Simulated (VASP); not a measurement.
# CoW3 (Pm-3m) in VASP: settings compared, part 2 of 2

VASP 6.6.1. The steps go on from the part before.

**4. Single point, r2SCAN, collinear spin, ferromagnetic start**

This run uses another cell than the first one, of 14.32 Å³/atom.

The input, POSCAR:

```
CoW3
1.0
    3.8545424859      0.0000000000      0.0000000000
    0.0000000000      3.8545424859      0.0000000000
    0.0000000000      0.0000000000      3.8545424859
W Co
3 1
Direct
    0.5000000000      0.5000000000      0.0000000000
    0.5000000000      0.0000000000      0.5000000000
    0.0000000000      0.5000000000      0.5000000000
    0.0000000000      0.0000000000      0.0000000000
```

The input, INCAR.step1:

```
ALGO = Normal
EDIFF = 1E-4
ENCUT = 520
GGA = PE
ISMEAR = -1
ISPIN = 2
LASPH = True
LCHARG = False
LMAXMIX = 4
LREAL = False
LWAVE = True
MAGMOM = 0 0 0 2
NBANDS = 38
NELM = 150
PREC = Accurate
SIGMA = 0.05
```

The input, INCAR.step2:

```
ALGO = Normal
EDIFF = 1E-6
ENCUT = 520
ISIF = 2
ISMEAR = -1
ISPIN = 2
ISTART = 1
LASPH = True
LCHARG = False
LMAXMIX = 4
LMIXTAU = True
LORBIT = 11
LREAL = False
LWAVE = False
MAGMOM = 0 0 0 2
METAGGA = R2SCAN
NBANDS = 38
NELM = 150
PREC = Accurate
SIGMA = 0.05
```

The input, KPOINTS:

```
k-points
0
Gamma
  7 7 7
```

Potentials or basis: VASP PAW PBE potentials, release 64 (W_sv, Co).

The run is started by

```sh
> cat potpaw_PBE.64/W_sv/POTCAR potpaw_PBE.64/Co/POTCAR > POTCAR
> cp INCAR.step1 INCAR
> mpirun -np 1 vasp_std > vasp.out
> cp INCAR.step2 INCAR
> mpirun -np 1 vasp_std > vasp.out
```

OUTCAR:

```text
EDIFF = 1E-6
   ENCUT = 520
   ISIF = 2
   ISMEAR = -1
   ISPIN = 2
   ISTART = 1
   LASPH = True
   LORBIT = 11
   LREAL = False
   METAGGA = R2SCAN
   NELM = 150
   PREC = Accurate

 ion  position               nearest neighbor table
   1  0.500  0.500  0.000-   2 2.73   3 2.73   4 2.73   2 2.73   3 2.73   2 2.73   4 2.73   2 2.73
                             3 2.73   4 2.73   3 2.73   4 2.73
   2  0.500  0.000  0.500-   1 2.73   3 2.73   4 2.73   1 2.73   4 2.73   1 2.73   3 2.73   1 2.73
                             3 2.73   4 2.73   4 2.73   3 2.73
   3  0.000  0.500  0.500-   1 2.73   2 2.73   4 2.73   1 2.73   4 2.73   2 2.73   4 2.73   4 2.73
                             1 2.73   2 2.73   1 2.73   2 2.73
   4  0.000  0.000  0.000-   1 2.73   2 2.73   3 2.73   2 2.73   3 2.73   1 2.73   3 2.73   3 2.73
                             1 2.73   2 2.73   2 2.73   1 2.73

  LATTYP: Found a simple cubic cell.
 ALAT       =     3.8545424859

  Lattice vectors:

 A1 = (   3.8545424859,   0.0000000000,   0.0000000000)
 A2 = (   0.0000000000,   3.8545424859,   0.0000000000)
 A3 = (   0.0000000000,   0.0000000000,   3.8545424859)

Analysis of symmetry for initial positions (statically):
=====================================================================
 Subroutine PRICEL returns:
 Original cell was already a primitive cell.

 Routine SETGRP: Setting up the symmetry group for a
 simple cubic supercell.

 Subroutine GETGRP returns: Found 48 space group operations
 (whereof 48 operations were pure point group operations)
 out of a pool of 48 trial point group operations.

The static configuration has the point symmetry O_h .

Analysis of symmetry for dynamics (positions and initial velocities):
=====================================================================
 Subroutine PRICEL returns:
 Original cell was already a primitive cell.

 Routine SETGRP: Setting up the symmetry group for a
 simple cubic supercell.

 Subroutine GETGRP returns: Found 48 space group operations
 (whereof 48 operations were pure point group operations)
 out of a pool of 48 trial point group operations.

[... 166 lines left out ...]
 cond. band min:      10.9208387337   @ k =   0.4286   0.2857   0.0000
 fundamental gap:      0.0309886306
 Fermi energy:        10.8916803978

 spin component 1

 k-point     1 :       0.0000    0.0000    0.0000
  band No.  band energies     occupation
      1     -64.7014      1.00000
      2     -64.4876      1.00000
      3     -64.4876      1.00000
      4     -28.8385      1.00000
      5     -28.8385      1.00000
      6     -28.8385      1.00000
[... 789 lines left out ...]
     36      17.1175      0.00000
     37      21.7149      0.00000
 Fermi energy:        10.8916803978

 spin component 2

 k-point     1 :       0.0000    0.0000    0.0000
  band No.  band energies     occupation
      1     -64.7014      1.00000
      2     -64.4876      1.00000
      3     -64.4876      1.00000
      4     -28.8386      1.00000
      5     -28.8386      1.00000
      6     -28.8386      1.00000
[... 789 lines left out ...]
     36      17.1173      0.00000
     37      21.7145      0.00000
 [bands above 37 left out]

------------------------ aborting loop because EDIFF is reached ----------------------------------------

  FORCE on cell =-STRESS in cart. coord.  units (eV):
  Direction    XX          YY          ZZ          XY          YZ          ZX
  --------------------------------------------------------------------------------------
  -------------------------------------------------------------------------------------
  Total        2.1678046      2.1678046      2.1678046     -0.0000000      0.0000000      0.0000000
  in kB       60.6474036     60.6474036     60.6474036     -0.0000000      0.0000000      0.0000000
  external PRESSURE =      60.6474036 kB  Pullay stress =       0.0000000 kB

 VOLUME and BASIS-vectors are now :
 -----------------------------------------------------------------------------
  energy-cutoff  :      520.00
  volume of cell :       57.27
      direct lattice vectors                 reciprocal lattice vectors
     3.854542486  0.000000000  0.000000000     0.259434162  0.000000000  0.000000000
     0.000000000  3.854542486  0.000000000     0.000000000  0.259434162  0.000000000
     0.000000000  0.000000000  3.854542486     0.000000000  0.000000000  0.259434162

 POSITION                                       TOTAL-FORCE (eV/Angst)
 -----------------------------------------------------------------------------------
      1.92727      1.92727      0.00000         0.000000      0.000000      0.000000
      1.92727      0.00000      1.92727         0.000000      0.000000      0.000000
      0.00000      1.92727      1.92727         0.000000      0.000000      0.000000
      0.00000      0.00000      0.00000         0.000000      0.000000      0.000000
 -----------------------------------------------------------------------------------
    total drift:                                0.000000      0.000000     -0.000000

  FREE ENERGIE OF THE ION-ELECTRON SYSTEM (eV)
  ---------------------------------------------------
  free  energy   TOTEN  =      -165.7457214143 eV

  energy  without entropy=     -165.7126121282  energy(sigma->0) =     -165.72916677

 total charge

# of ion       s       p       d       tot
------------------------------------------
    1        2.418   6.334   3.389  12.142
    2        2.418   6.334   3.389  12.142
    3        2.418   6.334   3.389  12.142
    4        0.504   0.620   7.306   8.430
--------------------------------------------------
tot          7.758  19.623  17.474  44.855

 magnetization (x)

# of ion       s       p       d       tot
------------------------------------------
    1        0.000   0.000  -0.000   0.000
    2        0.000   0.000  -0.000   0.000
    3        0.000   0.000  -0.000   0.000
    4       -0.000  -0.000  -0.002  -0.002
--------------------------------------------------
tot         -0.000   0.000  -0.002  -0.002
```

OSZICAR.step1:

```text
N       E                     dE             d eps       ncg     rms          rms(c)
DAV:   1     0.601115987789E+03    0.60112E+03   -0.26631E+04  3056   0.160E+03
DAV:   2    -0.124184332152E+02   -0.61353E+03   -0.59035E+03  3108   0.502E+02
DAV:   3    -0.476744785612E+02   -0.35256E+02   -0.32888E+02  3522   0.123E+02
DAV:   4    -0.485000147943E+02   -0.82554E+00   -0.82083E+00  3410   0.192E+01
DAV:   5    -0.485187633105E+02   -0.18749E-01   -0.18746E-01  4036   0.291E+00    0.415E+01
DAV:   6    -0.675340330976E+02   -0.19015E+02   -0.89968E+01  3396   0.112E+02    0.488E+01
DAV:   7    -0.456491315481E+02    0.21885E+02   -0.29769E+01  3518   0.515E+01    0.155E+01
DAV:   8    -0.478437437738E+02   -0.21946E+01   -0.80331E+00  4242   0.413E+01    0.222E+01
DAV:   9    -0.450268904909E+02    0.28169E+01   -0.12673E+01  3932   0.250E+01    0.603E+00
DAV:  10    -0.449158670630E+02    0.11102E+00   -0.18632E-01  3904   0.368E+00    0.429E+00
DAV:  11    -0.448633662358E+02    0.52501E-01   -0.11138E-02  4282   0.122E+00    0.324E+00
DAV:  12    -0.448015196670E+02    0.61847E-01   -0.37064E-02  4014   0.269E+00    0.729E-01
DAV:  13    -0.447999020092E+02    0.16177E-02   -0.63197E-03  3712   0.497E-01    0.420E-01
DAV:  14    -0.447994060120E+02    0.49600E-03   -0.43839E-04  2738   0.277E-01    0.162E-01
DAV:  15    -0.447994932844E+02   -0.87272E-04   -0.26189E-04  2346   0.165E-01
   1 F= -.44799493E+02 E0= -.44782787E+02  d E =-.334125E-01  mag=     0.0601
```

It took 8.2 min on 1 thread of Intel Xeon Platinum 8259CL at 2.50GHz (Skylake/Cascade Lake), shared host; peak memory 0.23 GiB.

What came out:

| Item | Value |
| --- | --- |
| Free energy | -165.7457 eV |
| Pressure | 6.1 GPa |
| Net moment | 0.00 μB per cell |
| Valence electrons inside the program's atomic spheres | W 12.14; Co 8.43 |

Caveat: the cell stands under pressure; the moments typed at the start vanished in this run; the PAW data sets were made with another functional, which shifts forces and pressure a little; spin-orbit coupling is left out, which moves the levels of the heavy elements.

**5. Single point, r2SCAN, collinear spin, ferromagnetic start**

This run uses another cell than the first one, of 14.62 Å³/atom.

The input, POSCAR:

```
CoW3
1.0
    3.8811263776      0.0000000000      0.0000000000
    0.0000000000      3.8811263776      0.0000000000
    0.0000000000      0.0000000000      3.8811263776
W Co
3 1
Direct
    0.5000000000      0.5000000000      0.0000000000
    0.5000000000      0.0000000000      0.5000000000
    0.0000000000      0.5000000000      0.5000000000
    0.0000000000      0.0000000000      0.0000000000
```

The input, INCAR.step1:

```
SYSTEM = CoW3
  PREC = Accurate
  ENCUT = 520
  ISMEAR = -1
  SIGMA = 0.05
  LREAL = .FALSE.
  LASPH = .TRUE.
  NELM = 150
  ISPIN = 2
  MAGMOM = 0 0 0 2
  LMAXMIX = 4
  NBANDS = 38
  GGA = PE
  ALGO = Normal
  EDIFF = 1E-4
  LWAVE = .TRUE.
  LCHARG = .FALSE.
```

The input, INCAR.step2:

```
SYSTEM = CoW3
  PREC = Accurate
  ENCUT = 520
  EDIFF = 1E-6
  ISMEAR = -1
  SIGMA = 0.05
  LREAL = .FALSE.
  LASPH = .TRUE.
  NELM = 150
  ALGO = Normal
  ISIF = 2
  LWAVE = .FALSE.
  LCHARG = .TRUE.
  ISPIN = 2
  MAGMOM = 0 0 0 2
  LORBIT = 11
  LMAXMIX = 4
  METAGGA = R2SCAN
  LMIXTAU = .TRUE.
  LELF = .TRUE.
  LVHAR = .TRUE.
  NBANDS = 38
  ISTART = 1
```

The input, KPOINTS:

```
Automatic mesh
0
G
  7 7 7
  0 0 0
```

The run is started by

```sh
> cat potpaw_PBE.64/W_sv/POTCAR potpaw_PBE.64/Co/POTCAR > POTCAR
> cp INCAR.step1 INCAR
> mpirun -np 1 vasp_std > vasp.out
> cp INCAR.step2 INCAR
> mpirun -np 1 vasp_std > vasp.out
```

It took 7 min on 1 thread of Intel Xeon Platinum 8259CL at 2.50GHz (Skylake/Cascade Lake), shared host; peak memory 0.24 GiB.

It converged, with:

```yaml
Free_energy: -165.7673 eV
Pressure: -0.3 GPa
Net_moment: 0.00 μB per cell
Valence_electrons_inside_the_program's_atomic_spheres: W 12.09; Co 8.38
```

Levels at points of the mesh, in eV from the Fermi level:
Spin up:
| k point | band 21 | band 22 | band 23 | band 24 | band 25 | band 26 | band 27 | band 28 | band 29 | band 30 |
| --- | --- | --- | --- | --- | --- | --- | --- | --- | --- | --- |
| (0.00, 0.00, 0.00) | -1.17 | -1.17 | 0.43 | 0.43 | 3.04 | 3.04 | 3.04 | 3.07 | 3.07 | 3.07 |
Spin down:
```
           k point  band 23  band 24  band 25  band 26  band 27  band 28
(0.00, 0.00, 0.00)     0.43     0.43     3.04     3.04     3.04     3.07
```

Caveat: the moments typed at the start vanished in this run; the PAW data sets were made with another functional, which shifts forces and pressure a little; spin-orbit coupling is left out, which moves the levels of the heavy elements.

**6. Single point, PBEsol, collinear spin, ferromagnetic start**

This run uses another cell than the first one, of 14.91 Å³/atom.

The input, INCAR:

```
SYSTEM = CoW3
PREC = Accurate
ENCUT = 690
EDIFF = 1E-6
ISMEAR = -1
SIGMA = 0.05
LREAL = .False.
LASPH = .True.
NELM = 200
ALGO = Normal
ISIF = 2
LWAVE = .False.
LCHARG = .False.
ISPIN = 2
MAGMOM = 0 0 0 4
LORBIT = 11
NUPDOWN = 4.0
LMAXMIX = 4
GGA = PS
NBANDS = 42
GGA_COMPAT = .False.
```

The input, KPOINTS:

```
regular mesh
0
Gamma
  6 6 6
  0 0 0
```

The input, POSCAR:

```
CoW3
1.0
    3.9073510000      0.0000000000      0.0000000000
    0.0000000000      3.9073510000      0.0000000000
    0.0000000000      0.0000000000      3.9073510000
W Co
3 1
Direct
    0.5000000000      0.5000000000      0.0000000000
    0.5000000000      0.0000000000      0.5000000000
    0.0000000000      0.5000000000      0.5000000000
    0.0000000000      0.0000000000      0.0000000000
```

Potentials or basis: VASP PAW PBE potentials, release 64 (W_sv, Co_sv).

The run is started by

```sh
> cat potpaw_PBE.64/W_sv/POTCAR potpaw_PBE.64/Co_sv/POTCAR > POTCAR
> mpirun -np 1 vasp_std > vasp.out
```

Wall time 91 s (1 thread of Intel Xeon 6975P-C (Granite Rapids), shared host); peak memory 0.31 GiB.

It converged, with:

* Free energy: -47.0268 eV
* Pressure: -2.2 GPa
* Net moment: 4.00 μB per cell
* Site moments: W +0.62; Co +1.60 μB
* Valence electrons inside the program's atomic spheres: W 12.10; Co 15.01

Caveat: the PAW data sets were made with another functional, which shifts forces and pressure a little; spin-orbit coupling is left out, which moves the levels of the heavy elements; the total moment is fixed, so each spin has its own Fermi level and the state may be an excited one.
